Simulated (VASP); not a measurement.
Wanted: the native input for a VASP 6.6.1 run.

| Item | Value |
| --- | --- |
| Task | single point |
| Functional | PBE |
| Potentials or basis | VASP PAW PBE potentials, release 64 (Mg, Li_sv) |
| Cutoff | 520 eV |
| k mesh | 4 × 3 × 4 |
| Occupations | fermi-dirac, width 0.1 eV |
| Spin | no spin polarisation |
| Dipole correction | no |
| Further INCAR settings | ALGO = Normal; EDIFF = 1e-06; NBANDS = 26 |

The structure of LiMg12 (a cell with a defect) lies in POSCAR:

```
LiMg12
1.0
    6.4200000000      0.0000000000      0.0000000000
   -4.8150000000      8.3398250000      0.0000000000
    0.0000000000      0.0000000000      5.2130400000
Mg Li
12 1
Direct
    0.0292918155      0.0120029191     -0.0173415382
    0.1937376117      0.2143882623      0.5052415730
   -0.0879174607      0.2663543920      0.1127250955
    0.2019394640      0.5880904104      0.3860808811
    0.0077677026      0.6425236253     -0.0745150057
    0.1588533417      0.8872583962      0.4777244657
    0.4677299422     -0.0297923611     -0.0070311522
    0.6912719676      0.2408731809      0.5890755186
    0.5017243365      0.3348881318      0.0315151248
    0.6707304841      0.5603351226      0.4802435244
    0.5910315791      0.7053351559     -0.0164212722
    0.6860706790      0.9120342287      0.4856161366
    0.2238278367      0.4496726360      0.8005230487
```

These files were run (other wordings do the same):

INCAR

```
PREC = Accurate
ENCUT = 520
EDIFF = 1E-6
ISMEAR = -1
SIGMA = 0.1
LREAL = False
LASPH = True
NELM = 80
ALGO = Normal
ISIF = 2
LWAVE = False
LCHARG = True
GGA = PE
LELF = True
LVHAR = True
NBANDS = 26
```

KPOINTS

```
Automatic mesh
0
Gamma
  4 3 4
```

Potentials or basis: VASP PAW PBE potentials, release 64 (Mg, Li_sv).

Command:

```bash
$ cat potpaw_PBE.64/Mg/POTCAR potpaw_PBE.64/Li_sv/POTCAR > POTCAR
$ mpirun -np 1 vasp_std > vasp.out
```

It gave:

The largest force is 0.012 eV/Å and the band gap on the k mesh is zero (an odd number of electrons rules out a gap without spin polarisation).

Run time: 2.9 min on 1 thread of Intel(R) Xeon(R) Platinum 8559C (Emerald Rapids), with other jobs on the host, peak memory 0.42 GiB.
